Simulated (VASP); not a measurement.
# C21O in VASP: further runs

The runs below take C21O through single point, with PBE+D3(BJ).

Everything below comes from runs of VASP 6.6.1. Logs are shortened: lines on timing, memory, paths and dates and some standing lists are left out, and cuts for length are marked.

## (1) The cell of the first run

The cell holds a slab with vacuum, 22 atoms: a = 5.030 Å, b = 3.557 Å, c = 23.425 Å, α = 90.00°, β = 90.00°, γ = 90.00°.

## (2) Single point, PBE+D3(BJ)

File INCAR:

```
SYSTEM = C21O
PREC = Accurate
ENCUT = 520
EDIFF = 1E-6
ISMEAR = 0
SIGMA = 0.05
LREAL = Auto
LASPH = .True.
NELM = 100
ALGO = Normal
ISIF = 2
LWAVE = .False.
LCHARG = .False.
LDIPOL = .True.
IDIPOL = 3
DIPOL = 0.5 0.5 0.302
GGA = PE
IVDW = 12
NBANDS = 62
```

File KPOINTS:

```
regular mesh
0
Gamma
  5 8 1
  0 0 0
```

File POSCAR:

```
C21O
1.0
    5.0304222913      0.0000000000      0.0000000000
    0.0000000000      3.5570457144      0.0000000000
    0.0000000000      0.0000000000     23.4251415636
C O
21 1
Direct
    0.2500000000      0.0000000000      0.1707567055
    0.7500000000      0.0000000000      0.1707567055
    0.0000000000      0.2500000000      0.1707567055
    0.5000000000      0.2500000000      0.1707567055
    0.0000000000      0.5000000000      0.2244428517
    0.5000000000      0.5000000000      0.2244428517
    0.2500000000      0.7500000000      0.2244428517
    0.7500000000      0.7500000000      0.2244428517
    0.2500000000      0.0023818349      0.2779881475
    0.7500000000      0.0023818349      0.2779881475
    0.0000000000      0.2476181651      0.2779881475
    0.5000000000      0.2476181651      0.2779881475
    0.0000000000      0.5094747643      0.3331640773
    0.5000000000      0.5094747643      0.3331640773
    0.2500000000      0.7405252357      0.3331640773
    0.7500000000      0.7405252357      0.3331640773
    0.2500000000      0.0286707462      0.3788724836
    0.7500000000      0.0286707462      0.3788724836
    0.0000000000      0.2213292538      0.3788724836
    0.5000000000      0.2213292538      0.3788724836
    0.3750000000      0.0286707462      0.5731082362
    0.3750000000      0.0286707462      0.5240156833
```

Potentials or basis: VASP PAW PBE potentials, release 64 (C, O).

Run with:

```sh
> cat potpaw_PBE.64/C/POTCAR potpaw_PBE.64/O/POTCAR > POTCAR
> mpirun -np 1 vasp_std > vasp.out
```

OUTCAR:

```text
SYSTEM = C21O
   PREC = Accurate
   ENCUT = 520
   EDIFF = 1E-6
   ISMEAR = 0
   LREAL = Auto
   LASPH = .True.
   NELM = 100
   ISIF = 2
   GGA = PE
   IVDW = 12
 IVDW          = 12

 ion  position               nearest neighbor table
   1  0.250  0.000  0.171-   3 1.54   4 1.54   7 1.54
   2  0.750  0.000  0.171-   3 1.54   4 1.54   8 1.54
   3  0.000  0.250  0.171-   1 1.54   2 1.54   5 1.54
   4  0.500  0.250  0.171-   1 1.54   2 1.54   6 1.54
   5  0.000  0.500  0.224-   7 1.54   8 1.54   3 1.54  11 1.54
   6  0.500  0.500  0.224-   7 1.54   8 1.54   4 1.54  12 1.54
   7  0.250  0.750  0.224-   5 1.54   6 1.54   1 1.54   9 1.54
   8  0.750  0.750  0.224-   5 1.54   6 1.54   2 1.54  10 1.54
   9  0.250  0.002  0.278-  11 1.53  12 1.53   7 1.54  15 1.59
  10  0.750  0.002  0.278-  11 1.53  12 1.53   8 1.54  16 1.59
  11  0.000  0.248  0.278-   9 1.53  10 1.53   5 1.54  13 1.59
  12  0.500  0.248  0.278-   9 1.53  10 1.53   6 1.54  14 1.59
  13  0.000  0.509  0.333-  19 1.48  16 1.50  15 1.50  11 1.59
  14  0.500  0.509  0.333-  20 1.48  16 1.50  15 1.50  12 1.59
  15  0.250  0.741  0.333-  17 1.48  14 1.50  13 1.50   9 1.59
  16  0.750  0.741  0.333-  18 1.48  14 1.50  13 1.50  10 1.59
  17  0.250  0.029  0.379-  19 1.43  20 1.43  15 1.48
  18  0.750  0.029  0.379-  19 1.43  20 1.43  16 1.48
  19  0.000  0.221  0.379-  17 1.43  18 1.43  13 1.48
  20  0.500  0.221  0.379-  17 1.43  18 1.43  14 1.48
  21  0.375  0.029  0.573-  22 1.15
  22  0.375  0.029  0.524-  21 1.15

  LATTYP: Found a simple orthorhombic cell.
 ALAT       =     3.5570457144
 B/A-ratio  =     1.4142135624
 C/A-ratio  =     6.5855610089

  Lattice vectors:

 A1 = (   0.0000000000,  -3.5570457144,   0.0000000000)
 A2 = (   5.0304222913,   0.0000000000,   0.0000000000)
 A3 = (   0.0000000000,   0.0000000000,  23.4251415636)

Analysis of symmetry for initial positions (statically):
=====================================================================
 Subroutine PRICEL returns:
 Original cell was already a primitive cell.

 Routine SETGRP: Setting up the symmetry group for a
 simple orthorhombic supercell.

 Subroutine GETGRP returns: Found  1 space group operations
 (whereof  1 operations were pure point group operations)
 out of a pool of  8 trial point group operations.

The static configuration has the point symmetry C_1 .

Analysis of symmetry for dynamics (positions and initial velocities):
=====================================================================
 Subroutine PRICEL returns:
 Original cell was already a primitive cell.

 Routine SETGRP: Setting up the symmetry group for a
 simple orthorhombic supercell.

 Subroutine GETGRP returns: Found  1 space group operations
 (whereof  1 operations were pure point group operations)
 out of a pool of  8 trial point group operations.

The dynamic configuration has the point symmetry C_1 .

 Subroutine INISYM returns: Found  1 space group operations
 (whereof  1 operations are pure point group operations),
 and found     1 'primitive' translations

----------------------------------------------------------------------------------------

                                     Primitive cell

  volume of cell :     419.1564

  direct lattice vectors                    reciprocal lattice vectors
     5.030422291  0.000000000  0.000000000     0.198790468  0.000000000  0.000000000
     0.000000000  3.557045714  0.000000000     0.000000000  0.281132175  0.000000000
     0.000000000  0.000000000 23.425141564     0.000000000  0.000000000  0.042689176

  length of vectors
     5.030422291  3.557045714 23.425141564     0.198790468  0.281132175  0.042689176

  position of ions in fractional coordinates (direct lattice)
     0.250000000  0.000000000  0.170756705
     0.750000000  0.000000000  0.170756705
     0.000000000  0.250000000  0.170756705
     0.500000000  0.250000000  0.170756705
     0.000000000  0.500000000  0.224442852
     0.500000000  0.500000000  0.224442852
[... 14 lines left out ...]
     0.375000000  0.028670746  0.573108236
     0.375000000  0.028670746  0.524015683

  ion indices of the primitive-cell ions
   primitive index   ion index
                 1           1
                 2           2
                 3           3
                 4           4
                 5           5
                 6           6
[... 14 lines left out ...]
                21          21
                22          22

----------------------------------------------------------------------------------------

 KPOINTS: regular mesh

Automatic generation of k-mesh.
 Grid dimensions read from file:
 generate k-points for:    5    8    1

 Generating k-lattice:

  Cartesian coordinates                     Fractional coordinates (reciprocal lattice)
     0.039758094  0.000000000  0.000000000     0.200000000  0.000000000  0.000000000
     0.000000000  0.035141522  0.000000000     0.000000000  0.125000000  0.000000000
     0.000000000  0.000000000  0.042689176     0.000000000  0.000000000  1.000000000

  Length of vectors
     0.039758094  0.035141522  0.042689176

  Shift w.r.t. Gamma in fractional coordinates (k-lattice)
     0.000000000  0.000000000  0.000000000

 Subroutine IBZKPT returns following result:
 ===========================================

 Found     21 irreducible k-points:

 Following reciprocal coordinates:
            Coordinates               Weight
  0.000000  0.000000  0.000000      1.000000
  0.200000  0.000000  0.000000      2.000000
  0.400000  0.000000  0.000000      2.000000
  0.000000  0.125000  0.000000      2.000000
  0.200000  0.125000  0.000000      2.000000
 -0.200000  0.125000  0.000000      2.000000
[... 13 lines left out ...]
  0.200000  0.500000  0.000000      2.000000
  0.400000  0.500000  0.000000      2.000000
   k-points           NKPTS =     21   k-points in BZ     NKDIM =     21   number of bands    NBANDS=     62
   number of dos      NEDOS =    301   number of ions     NIONS =     22
   total plane-waves  NPLWV = 201600
   dimension x,y,z NGX =    40 NGY =   28 NGZ =  180
   dimension x,y,z NGXF=    80 NGYF=   56 NGZF=  360
   ions per type =              21   1
   NGX,Y,Z   is equivalent  to a cutoff of  13.22, 13.09, 12.77 a.u.
   NGXF,Y,Z  is equivalent  to a cutoff of  26.44, 26.17, 25.55 a.u.
 SYSTEM =  C21O
   PREC   = accura    normal or accurate (medium, high low for compatibility)
   ISTART =      0    job   : 0-new  1-cont  2-samecut
   ICHARG =      2    charge: 1-file 2-atom 10-const
   ISPIN  =      1    spin polarized calculation?
   LNONCOLLINEAR =      F non collinear calculations
   LSORBIT =      F    spin-orbit coupling
   LASPH  =      T    aspherical Exc in radial PAW
   ENCUT  =  520.0 eV  38.22 Ry    6.18 a.u.   9.35  6.61 43.56*2*pi/ulx,y,z
   NELM   =    100;   NELMIN=  2; NELMDL= -5     # of ELM steps
   EDIFF  = 0.1E-05   stopping-criterion for ELM
   LREAL  =      T    real-space projection
   EDIFFG = 0.1E-04   stopping-criterion for IOM
   NSW    =      0    number of steps for IOM
   IBRION =     -1    ionic relax: 0-MD 1-quasi-New 2-CG
   NFREE  =      0    steps in history (QN), initial steepest desc. (CG)
   ISIF   =      2    stress and relaxation
   ISYM   =      2    0-nonsym 1-usesym 2-fastsym
   POTIM  = 0.5000    time-step for ionic-motion
   TEBEG  =    0.0;   TEEND  =   0.0 temperature during run
   PSTRESS=    0.0 pullay stress
   NELECT =      90.0000    total number of electrons
   NUPDOWN=      -1.0000    fix difference up-down
   EMIN   =  10.00;   EMAX   =-10.00  energy-range for DOS
   EFERMI =   0.00;   METHOD = LEGACY
   ISMEAR =     0;   SIGMA  =   0.05  broadening in eV -4-tet -1-fermi 0-gaus
   EFERMI_NEDOS =   21; number of points for ismear=-14 and -15
   IALGO  =     38    algorithm
   IMIX   =      4    mixing-type and parameters
     AMIX     =   0.40;   BMIX     =  1.00
     AMIX_MAG =   1.60;   BMIX_MAG =  1.00
  volume/ion in A,a.u.               =      19.05       128.57
  Fermi-wavevector in a.u.,A,eV,Ry     =   0.980310  1.852518 13.075315  0.961009
  Thomas-Fermi vector in A             =   2.111231
   LORBIT       =      0    0 simple, 1 ext, 2 COOP (PROOUT), +10 PAW based schemes
   GGA     = PE    functional components
   LHFCALC =     F    Hartree Fock is set to
   AEXX    =    0.0000 exact exchange contribution
   IVDW    =    12    specifies the selected vdW correction
   LEPSILON=     F    determine dielectric tensor
   LRPA    =     F    only Hartree local field effects (RPA)
 non-spin polarized calculation
 Gauss-broadening in eV      SIGMA  =   0.05
  energy-cutoff  :      520.00
  volume of cell :      419.16
 maximum number of plane-waves:     11336
 NGX is ok and might be reduce to    40

 dipolmoment           0.000000      0.000000      0.116832 electrons x Angstroem

 number of electron      90.0000002 magnetization

 dipolmoment           0.000000      0.000000     -0.037638 electrons x Angstroem

 Free energy of the ion-electron system (eV)
  ---------------------------------------------------
  ext. energy  EPLUGINS =         0.00000000
  ---------------------------------------------------
  free energy    TOTEN  =      -183.33072531 eV

  energy without entropy =     -183.32565342  energy(sigma->0) =     -183.32818936

 E-fermi :  -1.1001     XC(G=0):  -5.1942

 val. band max:       -1.1144239604   @ k =   0.4000   0.5000   0.0000
 cond. band min:      -1.0570528304   @ k =   0.4000   0.5000   0.0000
 fundamental gap:      0.0573711299
 Fermi energy:        -1.1000584839

 k-point     1 :       0.0000    0.0000    0.0000
  band No.  band energies     occupation
      1     -25.0815      2.00000
      2     -22.6195      2.00000
      3     -20.7454      2.00000
      4     -18.1729      2.00000
      5     -18.1728      2.00000
      6     -17.7074      2.00000
[... 1249 lines left out ...]
     56       6.8322      0.00000
     57       7.0870      0.00000
 [bands above 57 left out]

------------------------ aborting loop because EDIFF is reached ----------------------------------------

 vacuum level on the upper side and lower side of the slab       (xc-potential included)        -0.193         0.179

 Edisp (eV)   -3.09744

 E8    (eV) :    -0.9281

  FORCE on cell =-STRESS in cart. coord.  units (eV):
  Direction    XX          YY          ZZ          XY          YZ          ZX
  --------------------------------------------------------------------------------------
  -------------------------------------------------------------------------------------
  Total      -8.24677    11.23364    -5.39930     0.00718    -0.01611     0.00370
  in kB     -31.52232    42.93931   -20.63820     0.02743    -0.06159     0.01416
  external pressure =       -3.07 kB  Pullay stress =        0.00 kB

 VOLUME and BASIS-vectors are now :
 -----------------------------------------------------------------------------
  energy-cutoff  :      520.00
  volume of cell :      419.16
      direct lattice vectors                 reciprocal lattice vectors
     5.030422291  0.000000000  0.000000000     0.198790468  0.000000000  0.000000000
     0.000000000  3.557045714  0.000000000     0.000000000  0.281132175  0.000000000
     0.000000000  0.000000000 23.425141564     0.000000000  0.000000000  0.042689176

 POSITION                                       TOTAL-FORCE (eV/Angst)
 -----------------------------------------------------------------------------------
      1.25761      0.00000      4.00000         0.000593      4.257841      0.938192
      3.77282      0.00000      4.00000         0.001687      4.259754      0.940516
      0.00000      0.88926      4.00000        -0.001817     -4.260537      0.940212
      2.51521      0.88926      4.00000        -0.000462     -4.259487      0.938904
      0.00000      1.77852      5.25761        -0.000292      1.060622     -0.983375
      2.51521      1.77852      5.25761         0.000284      1.061544     -0.979223
[... 14 lines left out ...]
      1.88641      0.10198     13.42514        -0.000421      0.010278     -0.730788
      1.88641      0.10198     12.27514         0.001661     -0.004627      0.731796
 -----------------------------------------------------------------------------------
    total drift:                               -0.000004      0.012275     -0.009165

  FREE ENERGIE OF THE ION-ELECTRON SYSTEM (eV)
  ---------------------------------------------------
  free  energy   TOTEN  =      -186.4281673343 eV

  energy  without entropy=     -186.4230954393  energy(sigma->0) =     -186.42563139

 vacuum level on the upper side and lower side of the slab         4.540         4.921
```

Run time: 27 min. Hardware: 1 thread of Intel Xeon 6975P-C (Granite Rapids), shared host; peak memory 0.66 GiB.

What came out:

```yaml
Free_energy: -186.4282 eV
Largest_force: 4.363 eV/Å
Band_gap_on_the_k_mesh: zero (bands 45 and 46 overlap by 0.03 eV)
Dispersion_energy_per_atom: -0.141 eV
```

Forces in eV/Å, atoms in the order of the input:
```
C    0.001  4.258  0.938
C    0.002  4.260  0.941
C   -0.002 -4.261  0.940
C    0.000 -4.259  0.939
C    0.000  1.061 -0.983
C    0.000  1.062 -0.979
C    0.000 -1.063 -0.979
C    0.000 -1.062 -0.984
C    0.000 -0.013  0.007
C    0.000 -0.014  0.014
C    0.000  0.014  0.014
C    0.000  0.013  0.006
C    0.004  0.005 -0.014
C   -0.003 -0.003 -0.007
C    0.002 -0.001 -0.003
C   -0.003 -0.007 -0.012
C   -0.009  0.003  0.012
C   -0.009 -0.003  0.056
C    0.009  0.003  0.061
C    0.007  0.004  0.033
C    0.000  0.010 -0.731
O    0.002 -0.005  0.732
```

(Continued in part 2 of 2.)

The gap in the log of VASP goes by the Fermi energy; the results here count the filled bands.